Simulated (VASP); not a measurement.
B2N, 3 atoms in the cell. It takes space group P6/mmm (No. 191, hexagonal). Conventional cell: a = 3.729 Å, b = 3.729 Å, c = 2.406 Å, α = 90.00°, β = 90.00°, γ = 120.00°. Within 2.8 Å of B (site symmetry -6m2) lie 5 B at 2.15 to 2.41 Å and 6 N at 2.47 Å. N (site symmetry 6/mmm) has 2 N at 2.41 Å and 12 B at 2.47 Å within 3.2 Å. The cell was generated, and may not be a known phase.

```yaml
Program: VASP 6.6.1
Task: relaxation of cell and atoms
Functional: PBE
Potentials_or_basis: VASP PAW PBE potentials, release 64 (B, N)
Cutoff: 600 eV
k_mesh: 6 × 6 × 8
Occupations: gaussian, width 0.2 eV
Spin: no spin polarisation
Dipole_correction: no
Further_INCAR_settings: ALGO = Normal; EDIFF = 1e-07; IBRION = 2; EDIFFG = -0.08; NSW = 36; ISIF = 3
```

Potentials or basis: VASP PAW PBE potentials, release 64 (B, N).

Run with:

```bash
$ cat potpaw_PBE.64/B/POTCAR potpaw_PBE.64/N/POTCAR > POTCAR
$ mpirun -np 1 vasp_std > vasp.out
```

Hardware: 1 thread of Intel(R) Xeon(R) Processor (Emerald Rapids), with other jobs on the host.

**Question.** Estimate the wall time of this run.

**Answer.** Wall time 100 s on 1 thread of Intel(R) Xeon(R) Processor (Emerald Rapids), with other jobs on the host, peak memory 0.15 GiB. Counts: scf iterations 115, k points 35, ion steps 13.
